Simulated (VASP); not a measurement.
Write the native input for VASP 6.6.1 that does the following.

```yaml
Task: single point
Functional: LDA
Potentials_or_basis: VASP PAW LDA potentials, release 64 (Mg, O)
Cutoff: 520 eV
k_mesh: 9 × 9 × 2
Occupations: gaussian, width 0.05 eV
Spin: no spin polarisation
Dipole_correction: no
Further_INCAR_settings: ALGO = Normal; EDIFF = 1e-06; NBANDS = 36
```

The structure of MgO lies in POSCAR:

```
MgO
1.0
    2.0806186598     -2.0806186598      0.0000000000
    2.0806186598      0.0000000000     -2.0806186598
   10.4592100578      9.9390553928      9.4189007279
Mg O
6 6
Direct
    1.0000000000     -0.0785016248      0.3140064992
    0.3333333333      0.2897213195      0.1744480551
    0.6666666667      0.5532754308      0.4535649433
    1.0000000000      0.8168295421      0.7326818316
    0.3333333333      0.1850524865      0.5931233875
    0.6666666667      0.6579442639      0.0348896110
    0.6666666667      0.6056098474      0.2442272772
    0.0000000000     -0.0261672083      0.1046688331
    0.3333333333      0.2373869030      0.3837857213
    0.6666666667      0.5009410143      0.6629026095
    1.0000000000      0.8691639586      0.5233441654
    0.3333333333      0.1327180699      0.8024610536
```

This cell differs from its parent crystal: the part above a cut slid along it.

The input as run:

INCAR

```
SYSTEM = MgO
PREC     = Accurate       ! precision mode
ENCUT    = 520            ! plane-wave cutoff, eV
EDIFF    = 1E-6           ! SCF threshold, eV
ISMEAR   = 0              ! smearing method
SIGMA    = 0.05           ! smearing width, eV
LREAL    = .False.        ! projectors in reciprocal space
LASPH    = .True.         ! aspherical terms in the spheres
NELM     = 80             ! most SCF steps
ALGO     = Normal         ! electronic algorithm
ISIF     = 2              ! what is computed and relaxed
LWAVE    = .False.        ! write WAVECAR
LCHARG   = .False.        ! write CHGCAR
GGA      = CA             ! functional
NBANDS   = 36             ! bands
```

KPOINTS

```
Automatic mesh
0
Gamma
  9 9 2
  0 0 0
```

Potentials or basis: VASP PAW LDA potentials, release 64 (Mg, O).

Command:

```bash
$ cat potpaw_LDA.64/Mg/POTCAR potpaw_LDA.64/O/POTCAR > POTCAR
$ mpirun -np 1 vasp_std > vasp.out
```

It gave:

The pressure is -1.8 GPa, the largest force is 1.332 eV/Å and the band gap on the k mesh is zero (bands 24 and 25 overlap by 0.50 eV).

Caveat: the cell differs from its parent crystal (the part above a cut slid along it); semilocal functionals underestimate gaps, and a narrow one can read as zero; forces of over 1 eV/Å act on the atoms, so gaps and moduli don't describe the material at rest.

It took 6.6 min on 1 thread of Intel(R) Xeon(R) Platinum 8124M CPU @ 3.00GHz (Skylake/Cascade Lake) (shared host), peak memory 0.41 GiB.
